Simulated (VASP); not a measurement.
# TaS2 in VASP: single point with PBE+D4

Aim: the single point of TaS2 with PBE+D4.

All numbers are computed with VASP 6.6.1; they aren't measurements. Logs are shortened: lines on timing, memory, paths and dates and some standing lists are left out, and cuts for length are marked.

## (1) The cell of the first run

The cell holds a slab with vacuum, 3 atoms: a = 3.306 Å, b = 3.306 Å, c = 25.920 Å, α = 90.00°, β = 90.00°, γ = 120.00°.

## (2) Single point, PBE+D4

File INCAR:

```
SYSTEM = TaS2
ALGO     = Normal         ! electronic algorithm
DIPOL    = 0.5 0.5 0.357
EDIFF    = 1E-6           ! SCF threshold, eV
ENCUT    = 400            ! plane-wave cutoff, eV
GGA      = PE             ! functional
GGA_COMPAT= .FALSE.      
IDIPOL   = 3            
ISIF     = 2              ! what is computed and relaxed
ISMEAR   = 0              ! smearing method
IVDW     = 13             ! dispersion correction
LASPH    = .TRUE.         ! aspherical terms in the spheres
LCHARG   = .FALSE.        ! write CHGCAR
LDIPOL   = .TRUE.       
LREAL    = .FALSE.        ! projectors in reciprocal space
LWAVE    = .FALSE.        ! write WAVECAR
NBANDS   = 18             ! bands
NELM     = 120            ! most SCF steps
NELMDL   = -8           
PREC     = Accurate       ! precision mode
SIGMA    = 0.04           ! smearing width, eV
```

File KPOINTS:

```
k-points
0
G
  12 12 1
  0 0 0
```

File POSCAR:

```
TaS2
1.0
    3.3063607923      0.0000000000      0.0000000000
   -1.6531803961      2.8633924402      0.0000000000
    0.0000000000      0.0000000000     25.9200000000
S Ta
2 1
Direct
    0.6666666667      0.3333333333      0.2960733689
    0.6666666667      0.3333333333      0.4170820217
    0.3333333333      0.6666666667      0.3565756628
```

Potentials or basis: VASP PAW PBE potentials, release 64 (S, Ta_pv).

Started as:

```console
cat potpaw_PBE.64/S/POTCAR potpaw_PBE.64/Ta_pv/POTCAR > POTCAR
mpirun -np 1 vasp_std > vasp.out
```

OUTCAR:

```text
SYSTEM = TaS2
   EDIFF = 1E-6
   ENCUT = 400
   GGA = PE
   ISIF = 2
   ISMEAR = 0
   IVDW = 13
   LASPH = .TRUE.
   LREAL = .FALSE.
   NELM = 120
   NELMDL = -8
   PREC = Accurate

 ion  position               nearest neighbor table
   1  0.667  0.333  0.296-   3 2.47   3 2.47   3 2.47
   2  0.667  0.333  0.417-   3 2.47   3 2.47   3 2.47
   3  0.333  0.667  0.357-   1 2.47   1 2.47   1 2.47   2 2.47   2 2.47   2 2.47

  LATTYP: Found a hexagonal cell.
 ALAT       =     3.3063607923
 C/A-ratio  =     7.8394348434

  Lattice vectors:

 A1 = (   3.3063607923,   0.0000000000,   0.0000000000)
 A2 = (  -1.6531803961,   2.8633924402,   0.0000000000)
 A3 = (   0.0000000000,   0.0000000000,  25.9200000000)

Analysis of symmetry for initial positions (statically):
=====================================================================
 Subroutine PRICEL returns:
 Original cell was already a primitive cell.

 Routine SETGRP: Setting up the symmetry group for a
 hexagonal supercell.

 Subroutine GETGRP returns: Found 12 space group operations
 (whereof  6 operations were pure point group operations)
 out of a pool of 24 trial point group operations.

The static configuration has the point symmetry C_3v.
 The point group associated with its full space group is D_3h.

Analysis of symmetry for dynamics (positions and initial velocities):
=====================================================================
 Subroutine PRICEL returns:
 Original cell was already a primitive cell.

 Routine SETGRP: Setting up the symmetry group for a
 hexagonal supercell.

 Subroutine GETGRP returns: Found 12 space group operations
 (whereof  6 operations were pure point group operations)
 out of a pool of 24 trial point group operations.

The dynamic configuration has the point symmetry C_3v.
 The point group associated with its full space group is D_3h.

 Subroutine INISYM returns: Found 12 space group operations
 (whereof  6 operations are pure point group operations),
 and found     1 'primitive' translations

----------------------------------------------------------------------------------------

                                     Primitive cell

  volume of cell :     245.3952

  direct lattice vectors                    reciprocal lattice vectors
     3.306360792  0.000000000  0.000000000     0.302447332  0.174618048  0.000000000
    -1.653180396  2.863392440  0.000000000     0.000000000  0.349236097  0.000000000
     0.000000000  0.000000000 25.920000000     0.000000000  0.000000000  0.038580247

  length of vectors
     3.306360792  3.306360792 25.920000000     0.349236097  0.349236097  0.038580247

  position of ions in fractional coordinates (direct lattice)
     0.666666667  0.333333333  0.296073369
     0.666666667  0.333333333  0.417082022
     0.333333333  0.666666667  0.356575663

  ion indices of the primitive-cell ions
   primitive index   ion index
                 1           1
                 2           2
                 3           3

----------------------------------------------------------------------------------------

 KPOINTS: k-points

Automatic generation of k-mesh.
 Grid dimensions read from file:
 generate k-points for:   12   12    1

 Generating k-lattice:

  Cartesian coordinates                     Fractional coordinates (reciprocal lattice)
     0.025203944  0.014551504  0.000000000     0.083333333 -0.000000000  0.000000000
     0.000000000  0.029103008  0.000000000     0.000000000  0.083333333  0.000000000
     0.000000000  0.000000000  0.038580247     0.000000000  0.000000000  1.000000000

  Length of vectors
     0.029103008  0.029103008  0.038580247

  Shift w.r.t. Gamma in fractional coordinates (k-lattice)
     0.000000000  0.000000000  0.000000000

 Subroutine IBZKPT returns following result:
 ===========================================

 Found     19 irreducible k-points:

 Following reciprocal coordinates:
            Coordinates               Weight
  0.000000  0.000000  0.000000      1.000000
  0.083333  0.000000  0.000000      6.000000
  0.166667 -0.000000  0.000000      6.000000
  0.250000  0.000000  0.000000      6.000000
  0.333333  0.000000  0.000000      6.000000
  0.416667  0.000000  0.000000      6.000000
[... 11 lines left out ...]
  0.333333  0.250000  0.000000     12.000000
  0.333333  0.333333  0.000000      2.000000
   k-points           NKPTS =     19   k-points in BZ     NKDIM =     19   number of bands    NBANDS=     18
   number of dos      NEDOS =    301   number of ions     NIONS =      3
   total plane-waves  NPLWV = 103680
   dimension x,y,z NGX =    24 NGY =   24 NGZ =  180
   dimension x,y,z NGXF=    48 NGYF=   48 NGZF=  360
   ions per type =               2   1
   NGX,Y,Z   is equivalent  to a cutoff of  12.07, 12.07, 11.54 a.u.
   NGXF,Y,Z  is equivalent  to a cutoff of  24.13, 24.13, 23.09 a.u.
 SYSTEM =  TaS2
   PREC   = accura    normal or accurate (medium, high low for compatibility)
   ISTART =      0    job   : 0-new  1-cont  2-samecut
   ICHARG =      2    charge: 1-file 2-atom 10-const
   ISPIN  =      1    spin polarized calculation?
   LNONCOLLINEAR =      F non collinear calculations
   LSORBIT =      F    spin-orbit coupling
   LASPH  =      T    aspherical Exc in radial PAW
   ENCUT  =  400.0 eV  29.40 Ry    5.42 a.u.   5.39  5.39 42.27*2*pi/ulx,y,z
   NELM   =    120;   NELMIN=  2; NELMDL= -8     # of ELM steps
   EDIFF  = 0.1E-05   stopping-criterion for ELM
   LREAL  =      F    real-space projection
   EDIFFG = 0.1E-04   stopping-criterion for IOM
   NSW    =      0    number of steps for IOM
   IBRION =     -1    ionic relax: 0-MD 1-quasi-New 2-CG
   NFREE  =      0    steps in history (QN), initial steepest desc. (CG)
   ISIF   =      2    stress and relaxation
   ISYM   =      2    0-nonsym 1-usesym 2-fastsym
   POTIM  = 0.5000    time-step for ionic-motion
   TEBEG  =    0.0;   TEEND  =   0.0 temperature during run
   PSTRESS=    0.0 pullay stress
   NELECT =      23.0000    total number of electrons
   NUPDOWN=      -1.0000    fix difference up-down
   EMIN   =  10.00;   EMAX   =-10.00  energy-range for DOS
   EFERMI =   0.00;   METHOD = LEGACY
   ISMEAR =     0;   SIGMA  =   0.04  broadening in eV -4-tet -1-fermi 0-gaus
   EFERMI_NEDOS =   21; number of points for ismear=-14 and -15
   IALGO  =     38    algorithm
   IMIX   =      4    mixing-type and parameters
     AMIX     =   0.40;   BMIX     =  1.00
     AMIX_MAG =   1.60;   BMIX_MAG =  1.00
  volume/ion in A,a.u.               =      81.80       552.00
  Fermi-wavevector in a.u.,A,eV,Ry     =   0.743639  1.405274  7.524005  0.552999
  Thomas-Fermi vector in A             =   1.838802
   LORBIT       =      0    0 simple, 1 ext, 2 COOP (PROOUT), +10 PAW based schemes
   GGA     = PE    functional components
   LHFCALC =     F    Hartree Fock is set to
   AEXX    =    0.0000 exact exchange contribution
   IVDW    =    13    specifies the selected vdW correction
   LEPSILON=     F    determine dielectric tensor
   LRPA    =     F    only Hartree local field effects (RPA)
 non-spin polarized calculation
 Gauss-broadening in eV      SIGMA  =   0.04
  energy-cutoff  :      400.00
  volume of cell :      245.40
 maximum number of plane-waves:      4549
 NGX is ok and might be reduce to    24
   NGX = 11   NGY = 11   NGZ = 85

 number of electron      22.9999994 magnetization

 dipolmoment           0.000000      0.000000     -0.000717 electrons x Angstroem

 Free energy of the ion-electron system (eV)
  ---------------------------------------------------
  ext. energy  EPLUGINS =         0.00000000
  ---------------------------------------------------
  free energy    TOTEN  =       -23.20648751 eV

  energy without entropy =      -23.20515097  energy(sigma->0) =      -23.20581924

 E-fermi :  -3.3910     XC(G=0):  -2.8682

 val. band max:       -3.4457349005   @ k =   0.1667   0.1667   0.0000
 cond. band min:      -3.3896506520   @ k =   0.2500   0.0000   0.0000
 fundamental gap:      0.0560842484
 Fermi energy:        -3.3909569415

 k-point     1 :       0.0000    0.0000    0.0000
  band No.  band energies     occupation
      1     -37.8849      2.00000
      2     -37.7616      2.00000
      3     -37.7616      2.00000
      4     -17.4617      2.00000
      5     -15.8984      2.00000
      6      -9.0353      2.00000
[... 10 lines left out ...]
     17       1.3650      0.00000
     18       2.2014      0.00000

 k-point     2 :       0.0833    0.0000    0.0000
  band No.  band energies     occupation
      1     -37.8808      2.00000
      2     -37.7838      2.00000
      3     -37.7667      2.00000
      4     -17.3610      2.00000
      5     -15.8676      2.00000
      6      -8.9125      2.00000
[... 10 lines left out ...]
     17       1.7997      0.00000
     18       2.3325      0.00000

 k-point     3 :       0.1667   -0.0000    0.0000
  band No.  band energies     occupation
      1     -37.8693      2.00000
      2     -37.8441      2.00000
      3     -37.7805      2.00000
      4     -17.0759      2.00000
      5     -15.7806      2.00000
      6      -8.5787      2.00000
[... 10 lines left out ...]
     17       2.5078      0.00000
     18       2.7052      0.00000

 k-point     4 :       0.2500    0.0000    0.0000
  band No.  band energies     occupation
      1     -37.9253      2.00000
      2     -37.8537      2.00000
      3     -37.7994      2.00000
      4     -16.6586      2.00000
      5     -15.6540      2.00000
      6      -8.2273      2.00000
[... 270 lines left out ...]
      4     -15.6916      2.00000
      5     -15.3479      2.00000
      6      -8.4345      2.00000
[... 10 lines left out ...]
     17       3.7764      0.00000
     18       4.7317      0.00000

 k-point    18 :       0.3333    0.2500    0.0000
  band No.  band energies     occupation
      1     -38.0289      2.00000
      2     -37.9302      2.00000
      3     -37.8165      2.00000
      4     -15.4896      2.00000
      5     -15.2800      2.00000
      6      -8.3923      2.00000
[... 10 lines left out ...]
     17       3.3594      0.00000
     18       4.5675      0.00000

 k-point    19 :       0.3333    0.3333    0.0000
  band No.  band energies     occupation
      1     -38.0049      2.00000
      2     -37.9677      2.00000
      3     -37.8144      2.00000
      4     -15.4163      2.00000
      5     -15.2514      2.00000
      6      -8.3908      2.00000
[... 10 lines left out ...]
     17       3.6829      0.00000
     18       3.9296      0.00000

------------------------ aborting loop because EDIFF is reached ----------------------------------------

 vacuum level on the upper side and lower side of the slab       (xc-potential included)        -0.015        -0.001

  DFT-D4 for vdW energy calculation

  Edisp (eV):   -0.72752

  FORCE on cell =-STRESS in cart. coord.  units (eV):
  Direction    XX          YY          ZZ          XY          YZ          ZX
  --------------------------------------------------------------------------------------
  -------------------------------------------------------------------------------------
  Total       0.30728     0.30728     0.02693     0.00000     0.00000    -0.00000
  in kB       2.00621     2.00621     0.17582     0.00000     0.00000    -0.00000
  external pressure =        1.40 kB  Pullay stress =        0.00 kB

 VOLUME and BASIS-vectors are now :
 -----------------------------------------------------------------------------
  energy-cutoff  :      400.00
  volume of cell :      245.40
      direct lattice vectors                 reciprocal lattice vectors
     3.306360792  0.000000000  0.000000000     0.302447332  0.174618048  0.000000000
    -1.653180396  2.863392440  0.000000000     0.000000000  0.349236097  0.000000000
     0.000000000  0.000000000 25.920000000     0.000000000  0.000000000  0.038580247

 POSITION                                       TOTAL-FORCE (eV/Angst)
 -----------------------------------------------------------------------------------
      1.65318      0.95446      7.67422         0.000000      0.000000     -0.013650
      1.65318      0.95446     10.81077        -0.000000      0.000000      0.013650
     -0.00000      1.90893      9.24244         0.000000     -0.000000     -0.000000
 -----------------------------------------------------------------------------------
    total drift:                               -0.000000      0.000000     -0.100231

  FREE ENERGIE OF THE ION-ELECTRON SYSTEM (eV)
  ---------------------------------------------------
  free  energy   TOTEN  =       -23.9340056559 eV

  energy  without entropy=      -23.9326691170  energy(sigma->0) =      -23.93333739

 vacuum level on the upper side and lower side of the slab         2.481         2.496
```

Run time: 83 s. Hardware: 1 thread of Intel Xeon 8481C, shared host; peak memory 0.32 GiB.

Results:

```yaml
Free_energy: -23.9340 eV
Largest_force: 0.014 eV/Å
Band_gap_on_the_k_mesh: zero (an odd number of electrons rules out a gap without spin polarisation)
Dispersion_energy_per_atom: -0.243 eV
```

Forces in eV/Å, atoms in the order of the input:
```
S    0.000  0.000 -0.014
S    0.000  0.000  0.014
Ta   0.000  0.000  0.000
```

Caveat: spin-orbit coupling is left out, which moves the levels of the heavy elements; an odd number of electrons without spin polarisation forces a metal; a magnetic or distorted state may lie lower.

The gap in the log of VASP goes by the Fermi energy; the results here count the filled bands.